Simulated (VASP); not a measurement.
Wanted: the native input for a VASP 6.6.1 run.

```yaml
Task: single point
Functional: PBE
Potentials_or_basis: VASP PAW PBE potentials, release 64 (W_sv)
Cutoff: 520 eV
k_mesh: 11 × 11 × 21
Occupations: gaussian, width 0.1 eV
Spin: no spin polarisation
Dipole_correction: no
Further_INCAR_settings: ALGO = Fast; EDIFF = 1e-07; NBANDS = 13; ISYM = 0
```

The structure of W lies in POSCAR:

```
W
1.0
    3.1835485389      0.0000000000      0.0000000000
    0.0000000000      3.1835485389      0.0000000000
    1.5917742695     -1.5917742695      1.5917742695
W
1
Direct
    0.0000000000      0.0000000000      0.0000000000
```

One way to write it, as run:

INCAR

```
SYSTEM = W
ALGO = Fast
EDIFF = 1E-7
ENCUT = 520
GGA = PE
ISIF = 2
ISMEAR = 0
ISYM = 0
LASPH = .TRUE.
LCHARG = .FALSE.
LREAL = .FALSE.
LWAVE = .FALSE.
NBANDS = 13
NELM = 100
PREC = Accurate
SIGMA = 0.1
```

KPOINTS

```
k-points
0
G
  11 11 21
  0 0 0
```

Potentials or basis: VASP PAW PBE potentials, release 64 (W_sv).

Run with:

```sh
$ cat potpaw_PBE.64/W_sv/POTCAR > POTCAR
$ mpirun -np 1 vasp_std > vasp.out
```

It gave:

```json
{"Pressure": "0.4 GPa", "Band gap on the k mesh": "zero (bands 7 and 8 overlap by 5.96 eV)"}
```

Caveat: spin-orbit coupling is left out, which moves the levels of the heavy elements.

Wall time 100 s on 1 thread of Intel(R) Xeon(R) 6975P-C (Granite Rapids) (shared host), peak memory 0.35 GiB.
